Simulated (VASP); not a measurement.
Here is a VASP 6.6.1 calculation.

Contents of INCAR:

```
SYSTEM = CuW2
PREC = Accurate ; ENCUT = 600
EDIFF = 1E-7 ; ISMEAR = 0
SIGMA = 0.1 ; LREAL = .False.
LASPH = .True. ; NELM = 120
ALGO = Normal ; ISIF = 3
LWAVE = .False. ; LCHARG = .False.
GGA = PE ; IBRION = 2
NSW = 90 ; EDIFFG = -0.04
GGA_COMPAT = .False. ; NELMIN = 4
```

The input KPOINTS:

```
regular mesh
0
Gamma
  6 6 6
  0 0 0
```

Contents of POSCAR:

```
CuW2
1.0
    4.4883534040      0.0000000000      0.0000000000
   -2.2441767020      3.8870280691      0.0000000000
    0.0000000000      0.0000000000      2.6801687400
Cu W
1 2
Direct
    0.0000000000      0.0000000000      0.0000000000
    0.3333333333      0.6666666667      0.5000000000
    0.6666666667      0.3333333333      0.5000000000
```

Potentials or basis: VASP PAW PBE potentials, release 64 (Cu, W_sv).

Launch:

```sh
$ cat potpaw_PBE.64/Cu/POTCAR potpaw_PBE.64/W_sv/POTCAR > POTCAR
$ mpirun -np 1 vasp_std > vasp.out
```

Estimate the relaxed cell.

a = 4.508 Å, b = 4.508 Å, c = 2.637 Å, α = 90.00°, β = 90.00°, γ = 120.00°.

Estimate the relaxed volume.

15.47 Å³/atom.

What does it give for the space group after relaxing (to 0.1 Å)?

P6/mmm (No. 191).

Predict the band gap on the k mesh.

zero (an odd number of electrons rules out a gap without spin polarisation).

Final structure:
```xyz
3
Lattice="4.5082 0.0000 0.0000 -2.2541 3.9042 0.0000 0.0000 0.0000 2.6373" Properties=species:S:1:pos:R:3 pbc="T T T"
Cu    0.0000    0.0000    0.0000
W     0.0000    2.6028    1.3186
W     2.2541    1.3014    1.3186
```

Caveat: the k points lie up to 0.40 Å⁻¹ apart in the final cell, too coarse for converged energies and pressures of a metal; spin-orbit coupling is left out, which moves the levels of the heavy elements.

The PBE cell relaxation behind this (3 atoms in its input) took 1.7 min of wall time on one MPI rank of Intel Xeon 8481C. The host was shared with other jobs, which can slow a run.
